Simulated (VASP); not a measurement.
A run of VASP 6.6.1 is set up as follows.

Contents of INCAR:

```
SYSTEM = CsPbCl3
PREC = Accurate
ENCUT = 500
EDIFF = 1E-6
ISMEAR = 0
SIGMA = 0.01
LREAL = .FALSE.
LASPH = .TRUE.
NELM = 120
ALGO = Normal
ISIF = 2
LWAVE = .FALSE.
LCHARG = .TRUE.
GGA = CA
LELF = .TRUE.
LVHAR = .TRUE.
NBANDS = 30
GGA_COMPAT = .FALSE.
```

The input KPOINTS:

```
regular mesh
0
G
  3 3 3
  0 0 0
```

POSCAR

```
CsPbCl3
1.0
    5.4980955973      0.0000000000      0.0000000000
    0.0000000000      5.4980955973      0.0000000000
    0.0000000000      0.0000000000      5.4980955973
Cs Pb Cl
1 1 3
Direct
    0.0000000000      0.0000000000      0.0000000000
    0.5000000000      0.5000000000      0.5000000000
    0.5000000000      0.5000000000      0.0000000000
    0.0000000000      0.5000000000      0.5000000000
    0.5000000000      0.0000000000      0.5000000000
```

Potentials or basis: VASP PAW LDA potentials, release 64 (Cs_sv, Pb_d, Cl).

The run is started by

```bash
$ cat potpaw_LDA.64/Cs_sv/POTCAR potpaw_LDA.64/Pb_d/POTCAR potpaw_LDA.64/Cl/POTCAR > POTCAR
$ mpirun -np 1 vasp_std > vasp.out
```

Q: Predict the band gap on the k mesh.

A: 4.11 eV.

Q: Predict the pressure.

A: 0.0 GPa.

Caveat: spin-orbit coupling is left out, which moves the levels of the heavy elements; an odd mesh through Γ misses points on the zone boundary, where band edges can lie. LDA gaps usually lie below the measured ones, often by a third to a half.

Cost: the LDA single point behind this (5 atoms in its input) took 25 s on one MPI rank of Intel Xeon 8481C. The host was shared with other jobs, which can slow a run.
